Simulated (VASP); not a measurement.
# VN (Fm-3m) in VASP: notebook

Runs on VN. Level: r2SCAN. Tasks: single point.

Program: VASP 6.6.1. These are calculated values, not measurements. Logs are shortened: lines on timing, memory, paths and dates and some standing lists are left out, and cuts for length are marked.

## (1) The cell of the first run

It takes space group Fm-3m (No. 225, cubic). The conventional cell has a = 4.130 Å, b = 4.130 Å, c = 4.130 Å, α = 90.00°, β = 90.00°, γ = 90.00°. V (site symmetry m-3m) has 6 N at 2.06 to 2.07 Å within 2.7 Å. Within 2.7 Å of N (site symmetry m-3m) lie 6 V at 2.06 to 2.07 Å.

## (2) Single point, r2SCAN

File POSCAR:

```
VN
1.0
    0.0000000000      2.0650000000      2.0650000000
    2.0650000000      0.0000000000      2.0650000000
    2.0650000000      2.0650000000      0.0000000000
V N
1 1
Direct
    0.0370000000      0.0185000000      0.0123333333
    0.5370000000      0.5185000000      0.5123333333
```

File INCAR.step1:

```
SYSTEM = VN
  PREC = Accurate
  ENCUT = 660
  ISMEAR = -1
  SIGMA = 0.1
  LREAL = .False.
  LASPH = .True.
  NELM = 120
  NBANDS = 16
  GGA = PE
  ALGO = Normal
  EDIFF = 1E-5
  LWAVE = .True.
  LCHARG = .False.
  GGA_COMPAT = .False.
```

File INCAR.step2:

```
SYSTEM = VN
  PREC = Accurate
  ENCUT = 660
  EDIFF = 1E-6
  ISMEAR = -1
  SIGMA = 0.1
  LREAL = .False.
  LASPH = .True.
  NELM = 120
  ALGO = Normal
  ISIF = 2
  LWAVE = .False.
  LCHARG = .False.
  METAGGA = R2SCAN
  LMIXTAU = .True.
  NBANDS = 16
  ISTART = 1
  GGA_COMPAT = .False.
```

File KPOINTS:

```
Automatic mesh
0
Gamma
  4 4 4
  0.5 0.5 0.5
```

Potentials or basis: VASP PAW PBE potentials, release 64 (V_sv, N).

Started as:

```bash
cat potpaw_PBE.64/V_sv/POTCAR potpaw_PBE.64/N/POTCAR > POTCAR
cp INCAR.step1 INCAR
mpirun -np 1 vasp_std > vasp.out
cp INCAR.step2 INCAR
mpirun -np 1 vasp_std > vasp.out
```

OUTCAR:

```text
SYSTEM = VN
   PREC = Accurate
   ENCUT = 660
   EDIFF = 1E-6
   ISMEAR = -1
   LREAL = .False.
   LASPH = .True.
   NELM = 120
   ISIF = 2
   METAGGA = R2SCAN
   ISTART = 1

 ion  position               nearest neighbor table
   1  0.037  0.019  0.012-   2 2.06   2 2.06   2 2.06   2 2.06   2 2.06   2 2.06
   2  0.537  0.519  0.512-   1 2.06   1 2.06   1 2.06   1 2.06   1 2.06   1 2.06

  LATTYP: Found a face centered cubic cell.
 ALAT       =     4.1300000000

  Lattice vectors:

 A1 = (   0.0000000000,   2.0650000000,   2.0650000000)
 A2 = (   2.0650000000,   0.0000000000,   2.0650000000)
 A3 = (   2.0650000000,   2.0650000000,   0.0000000000)

Analysis of symmetry for initial positions (statically):
=====================================================================
 Subroutine PRICEL returns:
 Original cell was already a primitive cell.

 Routine SETGRP: Setting up the symmetry group for a
 face centered cubic supercell.

 Subroutine GETGRP returns: Found 48 space group operations
 (whereof  1 operations were pure point group operations)
 out of a pool of 48 trial point group operations.

The static configuration has the point symmetry C_1 .
 The point group associated with its full space group is O_h .

Analysis of symmetry for dynamics (positions and initial velocities):
=====================================================================
 Subroutine PRICEL returns:
 Original cell was already a primitive cell.

 Routine SETGRP: Setting up the symmetry group for a
 face centered cubic supercell.

 Subroutine GETGRP returns: Found 48 space group operations
 (whereof  1 operations were pure point group operations)
 out of a pool of 48 trial point group operations.

The dynamic configuration has the point symmetry C_1 .
 The point group associated with its full space group is O_h .

 Subroutine INISYM returns: Found 48 space group operations
 (whereof  1 operations are pure point group operations),
 and found     1 'primitive' translations

----------------------------------------------------------------------------------------

                                     Primitive cell

  volume of cell :      17.6112

  direct lattice vectors                    reciprocal lattice vectors
     0.000000000  2.065000000  2.065000000    -0.242130751  0.242130751  0.242130751
[... 67 lines left out ...]
   LSORBIT =      F    spin-orbit coupling
   LASPH  =      T    aspherical Exc in radial PAW
   ENCUT  =  660.0 eV  48.51 Ry    6.96 a.u.   6.12  6.12  6.12*2*pi/ulx,y,z
   NELM   =    120;   NELMIN=  2; NELMDL=  0     # of ELM steps
   EDIFF  = 0.1E-05   stopping-criterion for ELM
   LREAL  =      F    real-space projection
   EDIFFG = 0.1E-04   stopping-criterion for IOM
   NSW    =      0    number of steps for IOM
   IBRION =     -1    ionic relax: 0-MD 1-quasi-New 2-CG
   NFREE  =      0    steps in history (QN), initial steepest desc. (CG)
   ISIF   =      2    stress and relaxation
   ISYM   =      2    0-nonsym 1-usesym 2-fastsym
   POTIM  = 0.5000    time-step for ionic-motion
   TEBEG  =    0.0;   TEEND  =   0.0 temperature during run
   PSTRESS=    0.0 pullay stress
   NELECT =      18.0000    total number of electrons
   NUPDOWN=      -1.0000    fix difference up-down
   EMIN   =  10.00;   EMAX   =-10.00  energy-range for DOS
   EFERMI =   0.00;   METHOD = LEGACY
   ISMEAR =    -1;   SIGMA  =   0.10  broadening in eV -4-tet -1-fermi 0-gaus
   EFERMI_NEDOS =   21; number of points for ismear=-14 and -15
   IALGO  =     38    algorithm
   IMIX   =      4    mixing-type and parameters
     AMIX     =   0.40;   BMIX     =  1.00
     AMIX_MAG =   1.60;   BMIX_MAG =  1.00
  volume/ion in A,a.u.               =       8.81        59.42
  Fermi-wavevector in a.u.,A,eV,Ry     =   1.649057  3.116265 36.999524  2.719388
  Thomas-Fermi vector in A             =   2.738241
   LORBIT       =      0    0 simple, 1 ext, 2 COOP (PROOUT), +10 PAW based schemes
   METAGGA = R2SCAN    functional components
   LHFCALC =     F    Hartree Fock is set to
   AEXX    =    0.0000 exact exchange contribution
   IVDW    =     0    specifies the selected vdW correction
   LEPSILON=     F    determine dielectric tensor
   LRPA    =     F    only Hartree local field effects (RPA)
 non-spin polarized calculation
  energy-cutoff  :      660.00
  volume of cell :       17.61
 maximum number of plane-waves:       687
   NGX = 13   NGY = 13   NGZ = 13

 number of electron      17.9999999 magnetization

 Free energy of the ion-electron system (eV)
  ---------------------------------------------------
  ext. energy  EPLUGINS =         0.00000000
  ---------------------------------------------------
  free energy    TOTEN  =       -25.64658237 eV

  energy without entropy =      -25.59543017  energy(sigma->0) =      -25.62100627

 E-fermi :  11.9698     XC(G=0): -14.5076

 val. band max:       11.8409191302   @ k =  -0.1250   0.1250   0.1250
 cond. band min:      12.0510603218   @ k =  -0.3750   0.3750   0.3750
 fundamental gap:      0.2101411917
 Fermi energy:        11.9697723706

 k-point     1 :       0.1250    0.1250    0.1250
  band No.  band energies     occupation
      1     -56.1276      2.00000
      2     -28.7288      2.00000
      3     -28.6612      2.00000
      4     -28.6612      2.00000
      5      -6.7521      2.00000
      6       7.8893      2.00000
[... 167 lines left out ...]
      3     -28.8705      2.00000
      4     -28.7336      2.00000
      5      -4.6614      2.00000
      6       3.9365      2.00000
[... 8 lines left out ...]
     15      25.0290      0.00000
     16      26.5276      0.00000

------------------------ aborting loop because EDIFF is reached ----------------------------------------

  FORCE on cell =-STRESS in cart. coord.  units (eV):
  Direction    XX          YY          ZZ          XY          YZ          ZX
  --------------------------------------------------------------------------------------
  -------------------------------------------------------------------------------------
  Total       -0.6283589     -0.6283589     -0.6283589      0.0000000     -0.0000000      0.0000000
  in kB      -57.1647373    -57.1647373    -57.1647373      0.0000000     -0.0000000      0.0000000
  external PRESSURE =     -57.1647373 kB  Pullay stress =       0.0000000 kB

 VOLUME and BASIS-vectors are now :
 -----------------------------------------------------------------------------
  energy-cutoff  :      660.00
  volume of cell :       17.61
      direct lattice vectors                 reciprocal lattice vectors
     0.000000000  2.065000000  2.065000000    -0.242130751  0.242130751  0.242130751
     2.065000000  0.000000000  2.065000000     0.242130751 -0.242130751  0.242130751
     2.065000000  2.065000000  0.000000000     0.242130751  0.242130751 -0.242130751

 POSITION                                       TOTAL-FORCE (eV/Angst)
 -----------------------------------------------------------------------------------
      0.06367      0.10187      0.11461        -0.000000      0.000000      0.000000
      2.12867      2.16687      2.17961         0.000000     -0.000000     -0.000000
 -----------------------------------------------------------------------------------
    total drift:                                0.000013      0.000006     -0.000007

  FREE ENERGIE OF THE ION-ELECTRON SYSTEM (eV)
  ---------------------------------------------------
  free  energy   TOTEN  =       -25.6465823708 eV

  energy  without entropy=      -25.5954301709  energy(sigma->0) =      -25.62100627
```

OUTCAR.step1:

```text
SYSTEM = VN
   PREC = Accurate
   ENCUT = 660
   ISMEAR = -1
   LREAL = .False.
   LASPH = .True.
[... 395 lines left out ...]
      0.06367      0.10187      0.11461        -0.000000      0.000000     -0.000000
      2.12867      2.16687      2.17961         0.000000     -0.000000      0.000000
 -----------------------------------------------------------------------------------
    total drift:                                0.000013      0.000006     -0.000007

  FREE ENERGIE OF THE ION-ELECTRON SYSTEM (eV)
  ---------------------------------------------------
  free  energy   TOTEN  =       -19.3545523601 eV

  energy  without entropy=      -19.3034595636  energy(sigma->0) =      -19.32900596
```

OSZICAR.step1:

```text
N       E                     dE             d eps       ncg     rms          rms(c)
DAV:   1     0.150247231182E+03    0.15025E+03   -0.11432E+04   320   0.150E+03
DAV:   2    -0.190964235161E+02   -0.16934E+03   -0.16253E+03   352   0.399E+02
DAV:   3    -0.246624930226E+02   -0.55661E+01   -0.55362E+01   360   0.800E+01
DAV:   4    -0.246947143604E+02   -0.32221E-01   -0.32214E-01   408   0.659E+00
DAV:   5    -0.246949527913E+02   -0.23843E-03   -0.23843E-03   352   0.552E-01    0.290E+01
DAV:   6    -0.205648642162E+02    0.41301E+01   -0.23361E+01   408   0.607E+01    0.988E+00
DAV:   7    -0.194998515979E+02    0.10650E+01   -0.68136E+00   368   0.306E+01    0.922E+00
DAV:   8    -0.193868576292E+02    0.11299E+00   -0.82266E-01   320   0.118E+01    0.154E+00
DAV:   9    -0.193555067795E+02    0.31351E-01   -0.77931E-02   344   0.380E+00    0.332E-01
DAV:  10    -0.193549115508E+02    0.59523E-03   -0.63921E-03   352   0.870E-01    0.369E-01
DAV:  11    -0.193545607629E+02    0.35079E-03   -0.13338E-03   352   0.423E-01    0.109E-01
DAV:  12    -0.193545527923E+02    0.79706E-05   -0.10291E-04   320   0.110E-01    0.218E-02
DAV:  13    -0.193545523601E+02    0.43223E-06   -0.41606E-06   184   0.243E-02
   1 F= -.19354552E+02 E0= -.19329006E+02  d E =-.510928E-01
```

It took 8.8 s on 1 thread of Intel Xeon 6975P-C (Granite Rapids), shared host; peak memory 0.14 GiB.

What came out:

```
Free energy            : -25.6466 eV
Pressure               : -5.7 GPa
Band gap on the k mesh : zero (band 9 reaches 12.23 eV, above the bottom of band 10 at 10.79 eV)
```

Levels at points of the mesh, in eV from the Fermi level:
| k point | band 5 | band 6 | band 7 | band 8 | band 9 | band 10 | band 11 | band 12 | band 13 | band 14 |
| --- | --- | --- | --- | --- | --- | --- | --- | --- | --- | --- |
| (0.12, 0.12, 0.12) | -18.72 | -4.08 | -3.70 | -3.70 | -1.18 | -1.18 | -0.76 | 0.97 | 0.97 | 7.25 |

Caveat: the k points lie up to 0.66 Å⁻¹ apart; the PAW data sets were made with another functional, which shifts forces and pressure a little; the run has no spin polarisation. With open d or f shells a metallic result of r2SCAN can be an artefact of self-interaction; +U or a hybrid may open a gap.

## (3) Single point, r2SCAN, collinear spin, ferromagnetic start

POSCAR is that of step 2.

File INCAR.step1:

```
SYSTEM = VN
PREC = Accurate
ENCUT = 660
ISMEAR = -1
SIGMA = 0.1
LREAL = .FALSE.
LASPH = .TRUE.
NELM = 200
ISPIN = 2
MAGMOM = 2 0
LMAXMIX = 4
NBANDS = 20
GGA = PE
ALGO = Normal
EDIFF = 1E-5
LWAVE = .TRUE.
LCHARG = .FALSE.
GGA_COMPAT = .FALSE.
```

File INCAR.step2:

```
SYSTEM = VN
PREC = Accurate
ENCUT = 660
EDIFF = 1E-6
ISMEAR = -1
SIGMA = 0.1
LREAL = .FALSE.
LASPH = .TRUE.
NELM = 200
ALGO = Normal
ISIF = 2
LWAVE = .FALSE.
LCHARG = .TRUE.
ISPIN = 2
MAGMOM = 2 0
LORBIT = 11
LMAXMIX = 4
METAGGA = R2SCAN
LMIXTAU = .TRUE.
LELF = .TRUE.
LVHAR = .TRUE.
NBANDS = 20
ISTART = 1
GGA_COMPAT = .FALSE.
```

KPOINTS is that of step 2.

Potentials or basis: VASP PAW PBE potentials, release 64 (V_sv, N).

Started as:

```bash
cat potpaw_PBE.64/V_sv/POTCAR potpaw_PBE.64/N/POTCAR > POTCAR
cp INCAR.step1 INCAR
mpirun -np 1 vasp_std > vasp.out
cp INCAR.step2 INCAR
mpirun -np 1 vasp_std > vasp.out
```

It took 16 s on 1 thread of Intel Xeon 6975P-C (Granite Rapids), shared host; peak memory 0.16 GiB.

It converged, with:

* Free energy: -25.6466 eV
* Pressure: -5.7 GPa
* Band gap on the k mesh: zero (filled and empty bands overlap)
* Net moment: 0.00 μB per cell
* Valence electrons inside the program's atomic spheres: V 11.62; N 3.79

Levels at points of the mesh, in eV from the Fermi level:
Spin up:
| k point | band 5 | band 6 | band 7 | band 8 | band 9 | band 10 | band 11 | band 12 | band 13 | band 14 |
| --- | --- | --- | --- | --- | --- | --- | --- | --- | --- | --- |
| (0.12, 0.12, 0.12) | -18.72 | -4.08 | -3.70 | -3.70 | -1.18 | -1.18 | -0.76 | 0.97 | 0.97 | 7.25 |
Spin down:
```
           k point  band 7  band 8  band 9  band 10  band 11  band 12
(0.12, 0.12, 0.12)   -3.70   -3.70   -1.18    -1.18    -0.76     0.97
```

Caveat: the k points lie up to 0.66 Å⁻¹ apart; the PAW data sets were made with another functional, which shifts forces and pressure a little.
